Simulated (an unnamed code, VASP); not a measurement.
## Two plane-wave programs on NaH

File POSCAR:

```
NaH
1.0
    3.9532815480      0.0000000000      0.0000000000
   -1.9766407740      3.4236422489      0.0000000000
    0.0000000000      0.0000000000      4.8282923038
Na H
2 2
Direct
    0.3333333333      0.6666666667     -0.0624996820
    0.6666666667      0.3333333333      0.4375003180
    0.3333333333      0.6666666667      0.4374996820
    0.6666666667      0.3333333333      0.9374996820
```

The input INCAR.step1:

```
SYSTEM = NaH
  PREC = Accurate
  ENCUT = 520
  EDIFF = 1E-5
  ISMEAR = 0
  SIGMA = 0.01
  LREAL = .False.
  LASPH = .True.
  NELM = 100
  ALGO = Normal
  ISIF = 2
  LWAVE = .True.
  LCHARG = .False.
  GGA = PE
  ISYM = 0
  NBANDS = 16
```

The input INCAR.step2:

```
SYSTEM = NaH
  PREC = Accurate
  ENCUT = 520
  EDIFF = 1E-6
  ISMEAR = 0
  SIGMA = 0.01
  LREAL = .False.
  LASPH = .True.
  NELM = 100
  ALGO = Normal
  ISIF = 2
  LWAVE = .False.
  LCHARG = .False.
  GGA = PE
  LHFCALC = .True.
  HFSCREEN = 0.2079
  PRECFOCK = Normal
  ISTART = 1
  ISYM = 0
  NBANDS = 16
```

File KPOINTS:

```
Automatic mesh
0
Gamma
  6 6 2
  0 0 0
```

Input for the unnamed code:

```yaml
crystal:
  lattice:
    - [3.953281548, 0.0, 0.0]
    - [-1.976640774, 3.4236422489, 0.0]
    - [0.0, 0.0, 4.8282923038]
  atoms:
    - { symbol: Na, position: [0.3333333333, 0.6666666667, -0.062499682] }
    - { symbol: Na, position: [0.6666666667, 0.3333333333, 0.437500318] }
    - { symbol: H, position: [0.3333333333, 0.6666666667, 0.437499682] }
    - { symbol: H, position: [0.6666666667, 0.3333333333, 0.937499682] }
  symmetry: { detect: false }
kpoints:
  mp_grid: { grid: [6, 6, 2] }
hamiltonian:
  xc: hse06
scf:
  occupations: { method: fixed }
  n_extra_bands: 5
output:
  forces: true
  stress: true
  eigenvalues: true
```

Alike in both runs: task single point; functional HSE06; k mesh 6 × 6 × 2; no spin polarisation.

```csv
,VASP,unnamed code
version,VASP 6.6.1,unnamed code
potentials or method,"VASP PAW PBE potentials, release 64 (Na_pv, H)",plane waves
plane-wave cutoff (eV),520,420
occupations,"gaussian, width 0.01 eV",fixed
valence electrons in the cell,16,20
```

|  | VASP | unnamed code | unnamed code less VASP |
| --- | --- | --- | --- |
| gap on the k mesh at the Fermi level (eV) | 4.26 | 4.27 | +0.001 |
| pressure (GPa) | 0.1 | 0.1 | +0.01 |
| traceless stress, the component that is largest in VASP (GPa) | -0.12 | -0.08 | +0.044 |

VASP's potentials hold 16 valence electrons a cell and the unnamed code's 20, so a difference there can come from the potentials and not from the codes. The unnamed code's warnings: hybrid solves reversed points apart, stress exchange threshold loose, stress scf threshold loose.

The k mesh is coarse, so the values compare programs but aren't converged.

Run times:

- unnamed code: 66 s of wall time on 4 threads of an Arm Neoverse N1, started by `dft run input.yaml --threads 4 --pin off --max-ram 3686MiB --backend cpu --events-out ev --progress --plain --runs-dir out`.

Each run was timed once on a shared host, so it is rough. A run may also have computed things that aren't shown. The unnamed code was a development build. These times show the scale of the cost.
